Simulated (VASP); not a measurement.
A run of VASP 6.6.1:

Contents of INCAR:

```
PREC     = Accurate       # precision mode
ENCUT    = 650            # plane-wave cutoff, eV
EDIFF    = 1E-6           # SCF threshold, eV
ISMEAR   = -1             # smearing method
SIGMA    = 0.05           # smearing width, eV
LREAL    = False          # projectors in reciprocal space
LASPH    = True           # aspherical terms in the spheres
NELM     = 120            # most SCF steps
ALGO     = Normal         # electronic algorithm
ISIF     = 2              # what is computed and relaxed
LWAVE    = False          # write WAVECAR
LCHARG   = False          # write CHGCAR
GGA      = PE             # functional
NBANDS   = 86             # bands
GGA_COMPAT= False
```

KPOINTS

```
regular mesh
0
Gamma
  3 2 4
```

POSCAR

```
LiTi12
1.0
    5.9000000000      0.0000000000      0.0000000000
   -4.4250000000      7.6643250000      0.0000000000
    0.0000000000      0.0000000000      4.6846000000
Ti Li
12 1
Direct
    0.0158313724     -0.0090157972     -0.0484139521
    0.1660734704      0.2169793165      0.4569867225
   -0.0207029973      0.3190626702     -0.0697391453
    0.1507560646      0.5436747528      0.5459164070
   -0.0529280064      0.6360507938      0.1021004995
    0.1927324150      0.8711008471      0.4851855014
    0.5145883763     -0.0075544813      0.0150920036
    0.6819269923      0.2420043513      0.4464201853
    0.5055606356      0.3136740678     -0.0149852709
    0.6840420150      0.5984740992      0.6060709559
    0.4993383324      0.7424398104     -0.0171626179
    0.7159547809      0.9088210638      0.5003415446
    0.3590260713      0.4745884341      0.1578576613
```

Potentials or basis: VASP PAW PBE potentials, release 64 (Ti_sv, Li_sv).

Run with:

```bash
$ cat potpaw_PBE.64/Ti_sv/POTCAR potpaw_PBE.64/Li_sv/POTCAR > POTCAR
$ mpirun -np 1 vasp_std > vasp.out
```

Hardware: 1 thread of Intel Xeon 8481C, with other jobs on the host.

Task: Estimate the wall time of this run.

Result: Run time: 7.8 min on 1 thread of Intel Xeon 8481C, with other jobs on the host, peak memory 0.55 GiB. Counts: scf iterations 22, k points 14.
